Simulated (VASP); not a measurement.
Crystal: NdN.

```
Nd N
1.0
     0.00000    2.56600    2.56600
     2.56600    0.00000    2.56600
     2.56600    2.56600    0.00000
Nd N
1 1
Cartesian
  2.5660 2.5660 2.5660
  0.0000 0.0000 0.0000
```

Base run:

| Item | Value |
| --- | --- |
| Program | VASP 6.6.1 |
| Functional | PBEsol |
| Potentials or basis | VASP PAW PBE potentials, release 64 (Nd, N) |
| Cutoff | 600 eV |
| k mesh | 6 × 6 × 6 |
| Occupations | gaussian, width 0.05 eV |
| Spin | no spin polarisation |
| Hubbard terms | Nd f U = 5.0 eV, J = 0.7 eV |

Its results: band gap on the k mesh zero (an odd number of electrons rules out a gap without spin polarisation); pressure -13.4 GPa.

Problem. The run is repeated on the same cell with these changes: spin from no spin polarisation to collinear spin, ferromagnetic start; further incar settings from ALGO = Normal; EDIFF = 1e-06; NBANDS = 16 to ALGO = Normal; EDIFF = 1e-06; NBANDS = 20. What comes out?

Solution. Band gap on the k mesh zero (filled and empty bands overlap); pressure -2.4 GPa; net moment 3.00 μB per cell; site moments Nd +3.04; N -0.25 μB.

Caveats: the PAW data sets were made with another functional, which shifts forces and pressure a little; spin-orbit coupling is left out, which moves the levels of the heavy elements; the cell stands under tension (at least some runs); an odd number of electrons without spin polarisation forces a metal (at least some runs); a magnetic or distorted state may lie lower (at least some runs); U without spin polarisation on a metal has little footing (at least some runs); the magnetic or orbital state may not be the lowest (at least some runs).

Of two timed runs behind this (PBEsol+U single point; inputs of 2 atoms), the shorter took 63 s of wall time and the longer 5 min, on one MPI rank of Intel Xeon (Emerald Rapids) or Intel Xeon 8481C. Launch command: `mpirun -np 1 vasp_std > vasp.out`. The hosts were shared with other jobs, which can slow a run.
